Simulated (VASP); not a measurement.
A run of VASP 6.6.1 is set up as follows.

INCAR

```
SYSTEM = HgP
PREC = Accurate
ENCUT = 400
EDIFF = 1E-6
ISMEAR = 0
SIGMA = 0.1
LREAL = .False.
LASPH = .True.
NELM = 120
ALGO = Normal
ISIF = 2
LWAVE = .False.
LCHARG = .False.
LDIPOL = .True.
IDIPOL = 3
DIPOL = 0.5 0.5 0.294
GGA = PE
IVDW = 12
NBANDS = 16
GGA_COMPAT = .False.
NELMDL = -8
```

Contents of KPOINTS:

```
Automatic mesh
0
Gamma
  16 16 1
  0 0 0
```

Contents of POSCAR:

```
HgP
1.0
    3.6740126971      0.0000000000      0.0000000000
    0.0000000000      3.6740126971      0.0000000000
    0.0000000000      0.0000000000     23.8000000000
Hg P
1 1
Direct
    0.0000000000      0.0000000000      0.2941176471
    0.5000000000      0.5000000000      0.2941176471
```

Potentials or basis: VASP PAW PBE potentials, release 64 (Hg, P).

Run with:

```bash
$ cat potpaw_PBE.64/Hg/POTCAR potpaw_PBE.64/P/POTCAR > POTCAR
$ mpirun -np 1 vasp_std > vasp.out
```

Task: Estimate the dispersion energy per atom.

Result: -0.170 eV.

Task: Predict the band gap on the k mesh.

Result: Zero (an odd number of electrons rules out a gap without spin polarisation).

Caveat: spin-orbit coupling is left out, which moves the levels of the heavy elements; an odd number of electrons without spin polarisation forces a metal; a magnetic or distorted state may lie lower.

Time and hardware: the PBE+D3(BJ) single point behind this (2 atoms in its input) took 2.9 min of wall time on one MPI rank of AMD EPYC (Zen 4). The host was shared, so the time is rough.
